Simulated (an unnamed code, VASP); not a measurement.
**Two plane-wave programs on Rh3N2**

File INCAR:

```
SYSTEM = Rh3N2
  ALGO = Normal
  EDIFF = 1E-6
  EDIFFG = -0.04
  ENCUT = 600
  GGA = PE
  IBRION = 2
  ISIF = 3
  ISMEAR = 0
  LASPH = .True.
  LCHARG = .False.
  LREAL = .False.
  LWAVE = .False.
  NELM = 100
  NSW = 90
  PREC = Accurate
  SIGMA = 0.1
```

The input KPOINTS:

```
k-points
0
Gamma
  6 6 4
  0 0 0
```

File POSCAR:

```
Rh3N2
1.0
    3.3670373942      0.0000000000      0.0000000000
   -1.6835186971      2.9159399189      0.0000000000
    0.0000000000      0.0000000000      5.2385632555
Rh N
3 2
Direct
    0.0000000000      0.0000000000      0.0000000000
    0.3333333333      0.6666666667      0.6450000000
    0.6666666667      0.3333333333      0.3550000000
    0.3333333333      0.6666666667      0.2450000000
    0.6666666667      0.3333333333      0.7550000000
```

Input for the unnamed code:

```yaml
crystal:
  lattice:
    - [3.3670373942, 0.0, 0.0]
    - [-1.6835186971, 2.9159399189, 0.0]
    - [0.0, 0.0, 5.2385632555]
  atoms:
    - { symbol: Rh, position: [0.0, 0.0, 0.0] }
    - { symbol: Rh, position: [0.3333333333, 0.6666666667, 0.645] }
    - { symbol: Rh, position: [0.6666666667, 0.3333333333, 0.355] }
    - { symbol: "N", position: [0.3333333333, 0.6666666667, 0.245] }
    - { symbol: "N", position: [0.6666666667, 0.3333333333, 0.755] }
basis:
  ecutwfc: 420
kpoints:
  mp_grid: { grid: [6, 6, 4] }
hamiltonian:
  xc: pbe
scf:
  occupations: { method: gaussian, width: 0.1 }
  lower_state_search: "off"
output:
  forces: true
  stress: true
  eigenvalues: true
relax:
  adjacent_minimum: "off"
  f_tol: 0.04
  max_steps: 70
  cell: { stress_tol: 0.4 }
```

Alike in both runs: task relaxation of cell and atoms; functional PBE; k mesh 6 × 6 × 4; occupations gaussian, width 0.1 eV; no spin polarisation.

|  | VASP | unnamed code |
| --- | --- | --- |
| version | VASP 6.6.1 | unnamed code |
| potentials or method | VASP PAW PBE potentials, release 64 (Rh_pv, N) | scalar-relativistic, plane waves, PAW |
| plane-wave cutoff (eV) | 600 | 420 |
| valence electrons in the cell | 55 | 61 |

|  | VASP | unnamed code | unnamed code less VASP |
| --- | --- | --- | --- |
| gap on the k mesh at the Fermi level, each at its own relaxed structure (eV) | none | none | - |
| relaxed volume (Å³/atom) | 11.27 | 14.94 | +3.668 |
| relaxed length of the cell vector where the two differ most in proportion (Å) | 7.046 | 9.311 | +2.2650 |

A gap of «none» marks a metal or a gap that the smearing closes. One of these differences is far larger than is usual between the two programs; its cause wasn't traced. VASP's potentials hold 55 valence electrons a cell and the unnamed code's 61, so a difference there can come from the potentials and not from the codes.

Cost of the runs:

|  | unnamed code | VASP |
| --- | --- | --- |
| wall time | 116 s | not given |
| run on | 1 thread | 1 core |
| processor | Intel Xeon Platinum 8375C (Ice Lake) | AMD EPYC 7R43 (Zen 3) |
| launch command | `dft run input.yaml --threads 1 --pin off --max-ram 2560MiB --backend cpu --events-out ev --progress --plain --runs-dir out` | `mpirun -np 1 vasp_std > vasp.out` |

Each run was timed once on a host shared with other jobs, which can slow it. The unnamed code's time covers its whole relaxation, of 45 steps. The unnamed code was a development build.
